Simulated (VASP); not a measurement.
Here is a VASP 6.6.1 calculation.

File INCAR:

```
SYSTEM = PbF2
PREC     = Accurate       ! precision mode
ENCUT    = 520            ! plane-wave cutoff, eV
EDIFF    = 1E-7           ! SCF threshold, eV
ISMEAR   = 0              ! smearing method
SIGMA    = 0.05           ! smearing width, eV
LREAL    = .False.        ! projectors in reciprocal space
LASPH    = .True.         ! aspherical terms in the spheres
NELM     = 100            ! most SCF steps
ALGO     = Normal         ! electronic algorithm
ISIF     = 2              ! what is computed and relaxed
LWAVE    = .False.        ! write WAVECAR
LCHARG   = .False.        ! write CHGCAR
GGA      = PE             ! functional
IVDW     = 12             ! dispersion correction
NBANDS   = 21             ! bands
```

Contents of KPOINTS:

```
Automatic mesh
0
Gamma
  8 8 8
  0 0 0
```

POSCAR

```
PbF2
1.0
    0.0000000000      3.0143977500      2.9698500000
    3.0143977500      0.0000000000      2.9698500000
    3.0143977500      3.0143977500      0.0000000000
Pb F
1 2
Direct
    0.0000000000      0.0000000000      0.0000000000
    0.2500000000      0.2500000000      0.2500000000
    0.7500000000      0.7500000000      0.7500000000
```

Potentials or basis: VASP PAW PBE potentials, release 64 (Pb_d, F).

Launch:

```console
$ cat potpaw_PBE.64/Pb_d/POTCAR potpaw_PBE.64/F/POTCAR > POTCAR
$ mpirun -np 1 vasp_std > vasp.out
```

**Question.** What does it give for the pressure?

**Answer.** -1.4 GPa.

**Question.** What does it give for the dispersion energy per atom?

**Answer.** -0.148 eV.

**Question.** Predict the band gap on the k mesh.

**Answer.** 4.36 eV (least direct gap 4.55 eV).

Stress tensor (GPa, compression positive):
```
-1.70  0.00  0.00
 0.00 -1.70  0.00
 0.00  0.00 -0.91
```

Caveat: the cell differs from its parent crystal (strain +0.015 along x and y, +0.000 along z); spin-orbit coupling is left out, which moves the levels of the heavy elements. A k mesh can miss the band edges.

Timing: the PBE+D3(BJ) single point behind this (3 atoms in its input) took 22 s of wall time on one MPI rank of Intel Xeon 6975P-C (Granite Rapids). The host was shared, so the time is rough.
